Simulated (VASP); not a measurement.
Ti7Co6, 13 atoms in the cell. The cell holds a slab with vacuum, 13 atoms: a = 4.156 Å, b = 4.156 Å, c = 25.179 Å, α = 90.00°, β = 90.00°, γ = 120.00°. 

```yaml
Program: VASP 6.6.1
Task: single point
Functional: PBEsol
Potentials_or_basis: VASP PAW PBE potentials, release 64 (Ti_sv, Co)
Cutoff: 520 eV
k_mesh: 9 × 9 × 1
Occupations: gaussian, width 0.1 eV
Spin: collinear spin, ferromagnetic start
Starting_moments: "[0.0, 0.0, 0.0, 0.0, 0.0, 0.0, 0.0, 0.75, 0.75, 0.75, 0.75, 0.75, 0.75] μB"
Dipole_correction: yes
Further_INCAR_settings: ALGO = Normal; EDIFF = 1e-06; NBANDS = 85
```

Potentials or basis: VASP PAW PBE potentials, release 64 (Ti_sv, Co).

Command:

```bash
$ cat potpaw_PBE.64/Ti_sv/POTCAR potpaw_PBE.64/Co/POTCAR > POTCAR
$ mpirun -np 4 vasp_std > vasp.out
```

Hardware: 4 MPI ranks on Intel(R) Xeon(R) Platinum 8259CL CPU @ 2.50GHz (Skylake/Cascade Lake), with other jobs on the host.

**Question.** Estimate the wall time of this run.

**Answer.** Wall time 24 min on 4 MPI ranks on Intel(R) Xeon(R) Platinum 8259CL CPU @ 2.50GHz (Skylake/Cascade Lake) (shared host), peak memory 0.97 GiB a rank. Counts: scf iterations 39, k points 12.
